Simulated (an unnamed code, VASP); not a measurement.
Two plane-wave programs on SiB5

The input INCAR:

```
SYSTEM = SiB5
PREC = Accurate ; ENCUT = 500
EDIFF = 1E-7 ; ISMEAR = 0
SIGMA = 0.2 ; LREAL = .FALSE.
LASPH = .TRUE. ; NELM = 120
ALGO = Normal ; ISIF = 3
LWAVE = .FALSE. ; LCHARG = .FALSE.
GGA = PE ; IBRION = 2
NSW = 36 ; EDIFFG = -0.08
GGA_COMPAT = .FALSE. ; NELMIN = 4
```

File KPOINTS:

```
Automatic mesh
0
G
  5 5 3
  0 0 0
```

POSCAR

```
SiB5
1.0
    2.9300000000      0.0000000000      0.0000000000
    0.0000000000      3.4300000000      0.0000000000
    0.0000000000      0.0000000000      5.0700000000
Si B
1 5
Direct
    0.0000000000      0.5000000000      0.0000000000
    0.5000000000      0.0000000000      0.1667000000
    0.5000000000      0.0000000000      0.5000000000
    0.5000000000      0.0000000000      0.8333000000
    0.0000000000      0.0000000000      0.6667000000
    0.0000000000      0.0000000000      0.3333000000
```

Input for the unnamed code:

```yaml
crystal:
  lattice:
    - [2.93, 0.0, 0.0]
    - [0.0, 3.43, 0.0]
    - [0.0, 0.0, 5.07]
  atoms:
    - { symbol: Si, position: [0.0, 0.5, 0.0] }
    - { symbol: B, position: [0.5, 0.0, 0.1667] }
    - { symbol: B, position: [0.5, 0.0, 0.5] }
    - { symbol: B, position: [0.5, 0.0, 0.8333] }
    - { symbol: B, position: [0.0, 0.0, 0.6667] }
    - { symbol: B, position: [0.0, 0.0, 0.3333] }
basis:
  ecutwfc: 420
kpoints:
  mp_grid: { grid: [5, 5, 3] }
hamiltonian:
  xc: pbe
scf:
  occupations: { method: gaussian, width: 0.2 }
  lower_state_search: "off"
output:
  forces: true
  stress: true
  eigenvalues: true
relax:
  adjacent_minimum: "off"
  f_tol: 0.08
  max_steps: 16
  cell: { stress_tol: 0.8 }
```

Alike in both runs: task relaxation of cell and atoms; functional PBE; k mesh 5 × 5 × 3; occupations gaussian, width 0.2 eV; no spin polarisation.

|  | VASP | unnamed code |
| --- | --- | --- |
| version | VASP 6.6.1 | unnamed code |
| potentials or method | VASP PAW PBE potentials, release 64 (Si, B) | scalar-relativistic, plane waves, PAW |
| plane-wave cutoff (eV) | 500 | 420 |
| valence electrons in the cell | 19 | 19 |

|  | VASP | unnamed code | unnamed code less VASP |
| --- | --- | --- | --- |
| gap on the k mesh at the Fermi level, each at its own relaxed structure (eV) | none | none | - |
| relaxed volume (Å³/atom) | 9.77 | 9.75 | -0.013 |
| relaxed length of the cell vector where the two differ most in proportion (Å) | 2.982 | 2.975 | -0.0073 |

A gap of «none» marks a metal or a gap that the smearing closes.

The k mesh is coarse, so the values compare programs but aren't converged. Noted on VASP's run: the volume moved by over 15 %.

Time and hardware:

- unnamed code: 13 s of wall time on 1 thread of an AMD EPYC 7R43 (Zen 3), started by `dft run input.yaml --threads 1 --pin off --max-ram 2560MiB --backend cpu --events-out ev --progress --plain --runs-dir out`.

Each run was timed once on a shared host, so it is rough. The unnamed code's time covers its whole relaxation, of 8 steps. The unnamed code was a development build. These times show the scale of the cost.
